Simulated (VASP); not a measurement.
# Ba7Hf8O23 (a cell with a defect) in VASP: further runs, part 2 of 2

VASP 6.6.1. The steps go on from the part before.

### Step 3. Relaxation of the atoms, PBEsol

Contents of INCAR:

```
  PREC = Accurate
  ENCUT = 520
  EDIFF = 1E-7
  ISMEAR = -1
  SIGMA = 0.05
  LREAL = Auto
  LASPH = T
  NELM = 120
  ALGO = Normal
  ISIF = 2
  LWAVE = F
  LCHARG = F
  GGA = PS
  IBRION = 2
  NSW = 100
  EDIFFG = -0.03
  ISYM = -1
  GGA_COMPAT = F
  NELMIN = 4
```

Contents of KPOINTS:

```
explicit points
1
Reciprocal
  0.25000000   0.25000000   0.25000000 1
```

Contents of POSCAR:

```
Ba7Hf8O23
1.0
    8.3151870000      0.0000000000      0.0000000000
    0.0000000000      8.3151870000      0.0000000000
    0.0000000000      0.0000000000      8.3151870000
Ba Hf O
7 8 23
Direct
    0.9965220000      0.9989700000      0.9960560000
    0.0026910000      0.0023790000      0.4965990000
    0.9932930000      0.4977240000      0.9982620000
    0.9978650000      0.4984950000      0.5007430000
    0.5013770000      0.0003190000      0.9980160000
    0.4934570000      0.9986390000      0.5012440000
    0.5011080000      0.4965980000      0.9991830000
    0.2488030000      0.2523880000      0.2541160000
    0.2475800000      0.2538530000      0.7478070000
    0.2465090000      0.7500050000      0.2521320000
    0.2462270000      0.7436550000      0.7522720000
    0.7490170000      0.2461870000      0.2467540000
    0.7500870000      0.2502020000      0.7486650000
    0.7533540000      0.7524800000      0.2459650000
    0.7514530000      0.7527100000      0.7535970000
    0.2486000000      0.2518710000      0.9977710000
    0.2501830000      0.7542500000      0.0006840000
    0.2461340000      0.7537350000      0.4997850000
    0.7457730000      0.2524310000      0.0033060000
    0.7476390000      0.2519390000      0.5000080000
    0.7530230000      0.7483110000      0.9966370000
    0.7484280000      0.7524470000      0.4991120000
    0.9971130000      0.2481310000      0.2475590000
    0.9967340000      0.2475290000      0.7472870000
    0.0009070000      0.7555110000      0.2488530000
    0.9982280000      0.7481770000      0.7486050000
    0.5005760000      0.2492190000      0.2486070000
    0.5032160000      0.2504620000      0.7515960000
    0.4999670000      0.7497450000      0.2486940000
    0.5032590000      0.7497900000      0.7490970000
    0.2473980000      0.9989380000      0.2539610000
    0.2529460000      0.0015830000      0.7505500000
    0.2473170000      0.4972100000      0.2471870000
    0.2543860000      0.4989200000      0.7508660000
    0.7507620000      0.0023900000      0.2466230000
    0.7490720000      0.9967730000      0.7516770000
    0.7497140000      0.4973450000      0.2459740000
    0.7464930000      0.4991960000      0.7509400000
```

Potentials or basis: VASP PAW PBE potentials, release 64 (Ba_sv, Hf_pv, O).

On the command line:

```sh
> cat potpaw_PBE.64/Ba_sv/POTCAR potpaw_PBE.64/Hf_pv/POTCAR potpaw_PBE.64/O/POTCAR > POTCAR
> mpirun -np 1 vasp_std > vasp.out
```

OUTCAR:

```text
PREC = Accurate
   ENCUT = 520
   EDIFF = 1E-7
   ISMEAR = -1
   LREAL = Auto
   LASPH = T
   NELM = 120
   ISIF = 2
   GGA = PS
   IBRION = 2
   NSW = 100
   EDIFFG = -0.03
   ISYM = -1
   NELMIN = 4

 ion  position               nearest neighbor table
   1  0.997  0.999  0.996-  36 2.89  21 2.91  35 2.92  25 2.92  24 2.92  26 2.93  17 2.93  23 2.94
                            32 2.95  19 2.97  16 2.97  31 2.99  15 3.52  14 3.55  13 3.58  12 3.58
   2  0.003  0.002  0.497-  31 2.87  18 2.89  25 2.91  23 2.91  24 2.92  35 2.95  32 2.96  22 2.96
                            20 2.97  26 2.98  36 2.99   8 3.55  10 3.56  12 3.59   9 3.59  14 3.60
   3  0.993  0.498  0.998-  21 2.89  37 2.89  19 2.90  38 2.91  23 2.93  26 2.94  24 2.95  16 2.95
                            33 2.96  25 2.99  34 2.99  17 3.02  13 3.55  15 3.56  14 3.57  12 3.57
   4  0.998  0.498  0.501-  20 2.92  24 2.93  26 2.93  38 2.95  37 2.96  33 2.96  22 2.96  23 2.96
                            18 2.96  34 2.98  25 2.99   9 3.56   8 3.57  13 3.57  11 3.58  10 3.59
   5  0.501  0.000  0.998-  36 2.90  32 2.92  28 2.92  19 2.92  17 2.92  35 2.93  30 2.94  27 2.94
                            29 2.95  21 2.96  16 2.97  31 3.00  15 3.56  12 3.56  14 3.59  13 3.59
   6  0.493  0.999  0.501-  32 2.88  18 2.89  31 2.90  30 2.92  22 2.95  29 2.95  28 2.95  27 2.96
                            36 2.98  20 2.98  35 3.01  10 3.58   8 3.58   9 3.59  11 3.62  13 3.63
   7  0.501  0.497  0.999-  19 2.87  38 2.90  28 2.90  34 2.91  37 2.91  27 2.92  16 2.92  33 2.95
                            29 2.96  30 2.96  21 2.96  17 2.99  12 3.58  13 3.58   9 3.59  11 3.60
   8  0.249  0.252  0.254-  33 2.04  23 2.09  27 2.09  31 2.11  16 2.13   2 3.55   4 3.57   6 3.58
[... 575 lines left out ...]
--------------------------------------- Ionic step       31  -------------------------------------------

 number of electron     288.0000040 magnetization

 Free energy of the ion-electron system (eV)
  ---------------------------------------------------
  ext. energy  EPLUGINS =         0.00000000
  ---------------------------------------------------
  free energy    TOTEN  =      -346.99254700 eV

  energy without entropy =     -346.99254700  energy(sigma->0) =     -346.99254700

 E-fermi :   3.0053     XC(G=0): -10.6980

 val. band max:        1.7700750592   @ k =   0.2500   0.2500   0.2500
 cond. band min:       4.6572017256   @ k =   0.2500   0.2500   0.2500
 fundamental gap:      2.8871266664
 Fermi energy:         3.0052816520

 k-point     1 :       0.2500    0.2500    0.2500
  band No.  band energies     occupation
      1     -27.7897      2.00000
      2     -27.6167      2.00000
      3     -27.2982      2.00000
      4     -27.2952      2.00000
      5     -27.2849      2.00000
      6     -27.2830      2.00000
[... 148 lines left out ...]
    155       7.4628      0.00000
    156       7.5332      0.00000
 [bands above 156 left out]

------------------------ aborting loop because EDIFF is reached ----------------------------------------

  FORCE on cell =-STRESS in cart. coord.  units (eV):
  Direction    XX          YY          ZZ          XY          YZ          ZX
  --------------------------------------------------------------------------------------
  -------------------------------------------------------------------------------------
  Total       -7.2929831     -7.2638003     -1.5945101     -2.1253834     -1.5464424     -1.5574651
  in kB      -20.3235574    -20.2422328     -4.4434652     -5.9228645     -4.3095138     -4.3402310
  external PRESSURE =     -15.0030851 kB  Pullay stress =       0.0000000 kB
[... 53 lines left out ...]
  FREE ENERGIE OF THE ION-ELECTRON SYSTEM (eV)
  ---------------------------------------------------
  free  energy   TOTEN  =      -346.9925470038 eV

  energy  without entropy=     -346.9925470037  energy(sigma->0) =     -346.99254700

 reached required accuracy - stopping structural energy minimisation
```

CONTCAR:

```text
Ba7Hf8O23
   1.00000000000000
     8.3151869999999999    0.0000000000000000    0.0000000000000000
     0.0000000000000000    8.3151869999999999    0.0000000000000000
     0.0000000000000000    0.0000000000000000    8.3151869999999999
  Ba              Hf              O
     7     8    23
Direct
     0.9867802790640365    0.9875067535966024    0.9991444516671820
     0.9923450119726374    0.9931712843063233    0.4981378802996116
     0.9921967235395347    0.5102736514564596    0.9992196711360287
     0.9880684752537031    0.5091992666541872    0.4998174414776203
     0.5092995343486828    0.9931204534415952    0.9993611308245595
     0.5082506837714622    0.9890214733250723    0.4997502780202702
[... 30 lines left out ...]
     0.7592390501051711    0.4996644850709750    0.2416210482542744
     0.7589655563642674    0.4996928017070618    0.7572416543173935

  0.00000000E+00  0.00000000E+00  0.00000000E+00
  0.00000000E+00  0.00000000E+00  0.00000000E+00
  0.00000000E+00  0.00000000E+00  0.00000000E+00
  0.00000000E+00  0.00000000E+00  0.00000000E+00
  0.00000000E+00  0.00000000E+00  0.00000000E+00
  0.00000000E+00  0.00000000E+00  0.00000000E+00
[... 30 lines left out ...]
  0.00000000E+00  0.00000000E+00  0.00000000E+00
  0.00000000E+00  0.00000000E+00  0.00000000E+00
```

Wall time 1.5 h (1 thread of Intel Xeon Platinum 8259CL at 2.50GHz (Skylake/Cascade Lake), shared host); peak memory 0.7 GiB.

Results:

| Quantity | Value |
| --- | --- |
| Free energy | -346.9925 eV |
| Energy gained by relaxing | 83.1 meV/atom |
| Ionic steps | 31 |
| Pressure after relaxing | -1.5 GPa |
| Largest force after relaxing | 0.030 eV/Å |
| Band gap on the k mesh | 2.89 eV |

Forces on the atoms (eV/Å):
```
Ba   0.018  0.024 -0.001
Ba   0.003  0.007  0.007
Ba  -0.008 -0.019 -0.004
Ba  -0.016 -0.024 -0.004
Ba  -0.014 -0.007 -0.004
Ba  -0.015 -0.013 -0.004
Ba   0.018  0.007 -0.002
Hf  -0.014 -0.015 -0.018
Hf  -0.014 -0.014  0.009
Hf   0.009  0.004 -0.001
Hf  -0.001  0.013  0.011
Hf   0.007  0.001 -0.004
Hf   0.002  0.015  0.003
Hf  -0.009  0.001 -0.020
Hf   0.001 -0.001  0.000
O   -0.011 -0.002  0.012
O    0.017 -0.007  0.004
O    0.021  0.001  0.000
O   -0.012  0.017 -0.003
O    0.000  0.006 -0.007
O   -0.005 -0.016 -0.006
O    0.016  0.013  0.003
O    0.011  0.015 -0.008
O    0.016  0.013  0.004
O   -0.001 -0.003 -0.008
O    0.000 -0.014  0.010
O   -0.006 -0.001 -0.004
O   -0.011 -0.013  0.014
O    0.001  0.003  0.006
O   -0.001 -0.003 -0.007
O    0.005  0.023 -0.001
O    0.014  0.011  0.000
O   -0.014 -0.005 -0.005
O   -0.007 -0.008  0.010
O   -0.011 -0.002  0.001
O   -0.001 -0.008  0.011
O   -0.003 -0.002  0.009
O    0.013  0.006 -0.002
```

Step by step:
| step | energy change (eV) | largest force (eV/Å) | pressure (GPa) |
| --- | --- | --- | --- |
| 1 | 0.0000 | 4.6866 | -2.41 |
| 2 | -2.2415 | 2.2822 | -0.53 |
| 3 | -2.5534 | 1.4909 | -1.37 |
| 4 | -2.8608 | 1.8980 | -1.03 |
| 5 | -2.8618 | 1.7099 | -1.06 |
| 6 | -3.0124 | 1.0791 | -1.23 |
| 7 | -3.0127 | 1.0065 | -1.23 |
| 8 | -3.0461 | 0.8842 | -1.35 |
| 9 | -3.0571 | 0.4439 | -1.32 |
| 10 | -3.0800 | 0.1596 | -1.31 |
| 11 | -3.0822 | 0.2628 | -1.31 |
| 12 | -3.1017 | 0.2244 | -1.36 |
| 13 | -3.1069 | 0.2471 | -1.40 |
| 14 | -3.1168 | 0.3143 | -1.50 |
| 15 | -3.1169 | 0.2822 | -1.49 |
| 16 | -3.1221 | 0.2277 | -1.52 |
| 17 | -3.1223 | 0.1778 | -1.52 |
| 18 | -3.1276 | 0.0952 | -1.49 |
| 19 | -3.1282 | 0.1337 | -1.48 |
| 20 | -3.1334 | 0.1057 | -1.48 |
| 21 | -3.1382 | 0.1965 | -1.49 |
| 22 | -3.1421 | 0.1434 | -1.51 |
| 23 | -3.1439 | 0.2968 | -1.55 |
| 24 | -3.1446 | 0.1975 | -1.53 |
| 25 | -3.1472 | 0.0725 | -1.54 |
| 26 | -3.1477 | 0.1610 | -1.53 |
| 27 | -3.1506 | 0.1002 | -1.52 |
| 28 | -3.1533 | 0.1131 | -1.50 |
| 29 | -3.1559 | 0.0455 | -1.50 |
| 30 | -3.1559 | 0.0577 | -1.50 |
| 31 | -3.1568 | 0.0299 | -1.50 |

Final structure:
```
Ba Hf O
1.0
     8.31519    0.00000    0.00000
     0.00000    8.31519    0.00000
     0.00000    0.00000    8.31519
Ba Hf O
7 8 23
Direct
  0.98678 0.98751 0.99914
  0.99235 0.99317 0.49814
  0.99220 0.51027 0.99922
  0.98807 0.50920 0.49982
  0.50930 0.99312 0.99936
  0.50825 0.98902 0.49975
  0.50731 0.50843 0.99948
  0.25058 0.25126 0.23135
  0.25014 0.25103 0.76695
  0.25156 0.74682 0.25424
  0.25128 0.74727 0.74416
  0.74609 0.25243 0.25443
  0.74645 0.25217 0.74438
  0.74543 0.74623 0.25244
  0.74511 0.74617 0.74639
  0.23283 0.23339 0.99914
  0.24914 0.76383 0.99931
  0.23522 0.74657 0.49920
  0.76334 0.25009 0.99955
  0.74595 0.23660 0.49938
  0.74676 0.74810 0.99949
  0.75798 0.75902 0.49953
  0.00801 0.25204 0.27757
  0.00717 0.25098 0.72279
  0.99922 0.75218 0.24359
  0.99906 0.75280 0.75528
  0.49628 0.24539 0.24124
  0.49596 0.24522 0.75732
  0.49883 0.75979 0.24174
  0.49863 0.76047 0.75712
  0.25149 0.00836 0.27685
  0.24997 0.00817 0.72259
  0.24507 0.49690 0.24088
  0.24400 0.49692 0.75737
  0.75175 0.00009 0.24355
  0.75146 0.00017 0.75519
  0.75924 0.49966 0.24162
  0.75897 0.49969 0.75724
```

Levels at points of the mesh, in eV from the valence-band top:
| k point | band 142 | band 143 | band 144 | band 145 | band 146 | band 147 |
| --- | --- | --- | --- | --- | --- | --- |
| (0.25, 0.25, 0.25) | -0.08 | -0.03 | 0.00 | 2.89 | 4.29 | 4.30 |

Caveat: the PAW data sets were made with another functional, which shifts forces and pressure a little; spin-orbit coupling is left out, which moves the levels of the heavy elements.
